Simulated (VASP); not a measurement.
# Si5Ge (P3m1) in VASP: a series of runs

The runs below take Si5Ge through single point, with PBE+D4, PBE.

Program: VASP 6.6.1. These are calculated values, not measurements. Logs are shortened: lines on timing, memory, paths and dates and some standing lists are left out, and cuts for length are marked.

### 1 The cell of the first run

The structure is trigonal, space group P3m1 (No. 156). Conventional cell: a = 3.873 Å, b = 3.873 Å, c = 9.485 Å, α = 90.00°, β = 90.00°, γ = 120.00°. Si (site symmetry 3m) has 3 Si at 2.37 Å and 1 Ge at 2.40 Å within 3.1 Å. Within 3.1 Å of Si (site symmetry 3m) lie 4 Si at 2.36 to 2.37 Å. Within 3.1 Å of Si (site symmetry 3m) lie 1 Si at 2.35 Å and 3 Ge at 2.38 Å. Within 3.1 Å of Si (site symmetry 3m) lie 4 Si at 2.36 to 2.37 Å. Within 3.1 Å of Si (site symmetry 3m) lie 4 Si at 2.35 to 2.37 Å. Within 3.1 Å of Ge (site symmetry 3m) lie 4 Si at 2.38 to 2.40 Å.

### 2 Single point, PBE+D4

File INCAR:

```
ALGO = Normal ; EDIFF = 1E-6
ENCUT = 500 ; GGA = PE
GGA_COMPAT = F ; ISIF = 2
ISMEAR = 0 ; IVDW = 13
LASPH = T ; LCHARG = T
LELF = T ; LREAL = F
LVHAR = T ; LWAVE = F
NBANDS = 26 ; NELM = 120
PREC = Accurate ; SIGMA = 0.01
```

File KPOINTS:

```
k-points
0
Gamma
  6 6 2
```

File POSCAR:

```
Si5Ge
1.0
    3.8731228747      0.0000000000      0.0000000000
   -1.9365614373      3.3542228015      0.0000000000
    0.0000000000      0.0000000000      9.4848246374
Si Ge
5 1
Direct
    0.0000000000      0.0000000000     -0.0032504489
    0.6666666667      0.3333333333      0.6665279476
    0.3333333333      0.6666666667      0.3366787532
    0.6666666667      0.3333333333      0.9153029420
    0.3333333333      0.6666666667      0.5846298178
    0.0000000000      0.0000000000      0.2501109882
```

Potentials or basis: VASP PAW PBE potentials, release 64 (Si, Ge_d).

Started as:

```console
$ cat potpaw_PBE.64/Si/POTCAR potpaw_PBE.64/Ge_d/POTCAR > POTCAR
$ mpirun -np 1 vasp_std > vasp.out
```

OUTCAR:

```text
EDIFF = 1E-6
   ENCUT = 500
   GGA = PE
   ISIF = 2
   ISMEAR = 0
   IVDW = 13
   LASPH = T
   LREAL = F
   NELM = 120
   PREC = Accurate

 ion  position               nearest neighbor table
   1  0.000  0.000  0.997-   4 2.37   4 2.37   4 2.37   6 2.40
   2  0.667  0.333  0.667-   4 2.36   5 2.37   5 2.37   5 2.37
   3  0.333  0.667  0.337-   5 2.35   6 2.38   6 2.38   6 2.38
   4  0.667  0.333  0.915-   2 2.36   1 2.37   1 2.37   1 2.37
   5  0.333  0.667  0.585-   3 2.35   2 2.37   2 2.37   2 2.37
   6  0.000  0.000  0.250-   3 2.38   3 2.38   3 2.38   1 2.40

  LATTYP: Found a hexagonal cell.
 ALAT       =     3.8731228747
 C/A-ratio  =     2.4488829671

  Lattice vectors:

 A1 = (   3.8731228747,   0.0000000000,   0.0000000000)
 A2 = (  -1.9365614373,   3.3542228015,   0.0000000000)
 A3 = (   0.0000000000,   0.0000000000,   9.4848246374)

Analysis of symmetry for initial positions (statically):
=====================================================================
 Subroutine PRICEL returns:
 Original cell was already a primitive cell.

 Routine SETGRP: Setting up the symmetry group for a
 hexagonal supercell.

 Subroutine GETGRP returns: Found  6 space group operations
 (whereof  6 operations were pure point group operations)
 out of a pool of 24 trial point group operations.

The static configuration has the point symmetry C_3v.

Analysis of symmetry for dynamics (positions and initial velocities):
=====================================================================
 Subroutine PRICEL returns:
 Original cell was already a primitive cell.

 Routine SETGRP: Setting up the symmetry group for a
 hexagonal supercell.

 Subroutine GETGRP returns: Found  6 space group operations
 (whereof  6 operations were pure point group operations)
 out of a pool of 24 trial point group operations.

The dynamic configuration has the point symmetry C_3v.

 Subroutine INISYM returns: Found  6 space group operations
 (whereof  6 operations are pure point group operations),
 and found     1 'primitive' translations

----------------------------------------------------------------------------------------

                                     Primitive cell

  volume of cell :     123.2204

  direct lattice vectors                    reciprocal lattice vectors
     3.873122875  0.000000000  0.000000000     0.258189588  0.149065828  0.000000000
    -1.936561437  3.354222802  0.000000000     0.000000000  0.298131656  0.000000000
[... 85 lines left out ...]
   NSW    =      0    number of steps for IOM
   IBRION =     -1    ionic relax: 0-MD 1-quasi-New 2-CG
   NFREE  =      0    steps in history (QN), initial steepest desc. (CG)
   ISIF   =      2    stress and relaxation
   ISYM   =      2    0-nonsym 1-usesym 2-fastsym
   POTIM  = 0.5000    time-step for ionic-motion
   TEBEG  =    0.0;   TEEND  =   0.0 temperature during run
   PSTRESS=    0.0 pullay stress
   NELECT =      34.0000    total number of electrons
   NUPDOWN=      -1.0000    fix difference up-down
   EMIN   =  10.00;   EMAX   =-10.00  energy-range for DOS
   EFERMI =   0.00;   METHOD = LEGACY
   ISMEAR =     0;   SIGMA  =   0.01  broadening in eV -4-tet -1-fermi 0-gaus
   EFERMI_NEDOS =   21; number of points for ismear=-14 and -15
   IALGO  =     38    algorithm
   IMIX   =      4    mixing-type and parameters
     AMIX     =   0.40;   BMIX     =  1.00
     AMIX_MAG =   1.60;   BMIX_MAG =  1.00
  volume/ion in A,a.u.               =      20.54       138.59
  Fermi-wavevector in a.u.,A,eV,Ry     =   1.065795  2.014060 15.455113  1.135919
  Thomas-Fermi vector in A             =   2.201358
   LORBIT       =      0    0 simple, 1 ext, 2 COOP (PROOUT), +10 PAW based schemes
   GGA     = PE    functional components
   LHFCALC =     F    Hartree Fock is set to
   AEXX    =    0.0000 exact exchange contribution
   IVDW    =    13    specifies the selected vdW correction
   LEPSILON=     F    determine dielectric tensor
   LRPA    =     F    only Hartree local field effects (RPA)
 non-spin polarized calculation
 Gauss-broadening in eV      SIGMA  =   0.01
  energy-cutoff  :      500.00
  volume of cell :      123.22
 maximum number of plane-waves:      3162
   NGX = 15   NGY = 15   NGZ = 35

 number of electron      33.9999993 magnetization

 Free energy of the ion-electron system (eV)
  ---------------------------------------------------
  ext. energy  EPLUGINS =         0.00000000
  ---------------------------------------------------
  free energy    TOTEN  =       -31.52734314 eV

  energy without entropy =      -31.52734314  energy(sigma->0) =      -31.52734314

 E-fermi :   5.7830     XC(G=0):  -9.4894

 val. band max:        5.6642826687   @ k =   0.0000   0.0000   0.0000
 cond. band min:       6.3122634510   @ k =   0.5000   0.0000   0.0000
 fundamental gap:      0.6479807823
 Fermi energy:         5.7830399100

 k-point     1 :       0.0000    0.0000    0.0000
  band No.  band energies     occupation
      1     -18.5175      2.00000
      2     -18.5119      2.00000
      3     -18.5119      2.00000
      4     -18.4854      2.00000
      5     -18.4854      2.00000
      6      -6.4698      2.00000
[... 395 lines left out ...]
     25      11.6135      0.00000
     26      11.8816      0.00000

------------------------ aborting loop because EDIFF is reached ----------------------------------------

  DFT-D4 for vdW energy calculation

  Edisp (eV):   -1.97868

  FORCE on cell =-STRESS in cart. coord.  units (eV):
  Direction    XX          YY          ZZ          XY          YZ          ZX
  --------------------------------------------------------------------------------------
  -------------------------------------------------------------------------------------
  Total      -0.60916    -0.60916    -0.91103    -0.00000    -0.00000     0.00000
  in kB      -7.92066    -7.92066   -11.84564    -0.00000    -0.00000     0.00000
  external pressure =       -9.23 kB  Pullay stress =        0.00 kB

 VOLUME and BASIS-vectors are now :
 -----------------------------------------------------------------------------
  energy-cutoff  :      500.00
  volume of cell :      123.22
      direct lattice vectors                 reciprocal lattice vectors
     3.873122875  0.000000000  0.000000000     0.258189588  0.149065828  0.000000000
    -1.936561437  3.354222802  0.000000000     0.000000000  0.298131656  0.000000000
     0.000000000  0.000000000  9.484824637     0.000000000  0.000000000  0.105431575

 POSITION                                       TOTAL-FORCE (eV/Angst)
 -----------------------------------------------------------------------------------
      0.00000      0.00000      9.45399        -0.000000      0.000000     -0.076184
      1.93656      1.11807      6.32190        -0.000000      0.000000     -0.006657
     -0.00000      2.23615      3.19334        -0.000000      0.000000      0.075373
      1.93656      1.11807      8.68149         0.000000      0.000000     -0.006357
     -0.00000      2.23615      5.54511        -0.000000      0.000000      0.013449
      0.00000      0.00000      2.37226         0.000000     -0.000000      0.000375
 -----------------------------------------------------------------------------------
    total drift:                               -0.000000     -0.000000      0.000127

  FREE ENERGIE OF THE ION-ELECTRON SYSTEM (eV)
  ---------------------------------------------------
  free  energy   TOTEN  =       -33.5060278253 eV

  energy  without entropy=      -33.5060278253  energy(sigma->0) =      -33.50602783
```

stdout:

```text
POSCAR found type information on POSCAR SiGe
 POSCAR found :  2 types and       6 ions
 scaLAPACK will be used
 LDA part: xc-table for (Slater+PW92), standard interpolation
 POSCAR, INCAR and KPOINTS ok, starting setup
 FFT: planning ... GRIDC
 FFT: planning ... GRID_SOFT
 FFT: planning ... GRID
 WAVECAR not read
 entering main loop
```

It took 27 s on 1 thread of Intel Xeon Platinum 8488C (Sapphire Rapids), shared host; peak memory 0.23 GiB.

What came out:

```
Free energy                : -33.5060 eV
Pressure                   : -0.9 GPa
Largest force              : 0.076 eV/Å
Band gap on the k mesh     : 0.65 eV (least direct gap 1.47 eV)
Dispersion energy per atom : -0.330 eV
```

Forces in eV/Å, atoms in the order of the input:
```
Si   0.000  0.000 -0.076
Si   0.000  0.000 -0.007
Si   0.000  0.000  0.075
Si   0.000  0.000 -0.006
Si   0.000  0.000  0.013
Ge   0.000  0.000  0.000
```

Stress tensor (GPa, compression positive):
```
-0.79  0.00  0.00
 0.00 -0.79  0.00
 0.00  0.00 -1.18
```

(Continued in part 2 of 2.)
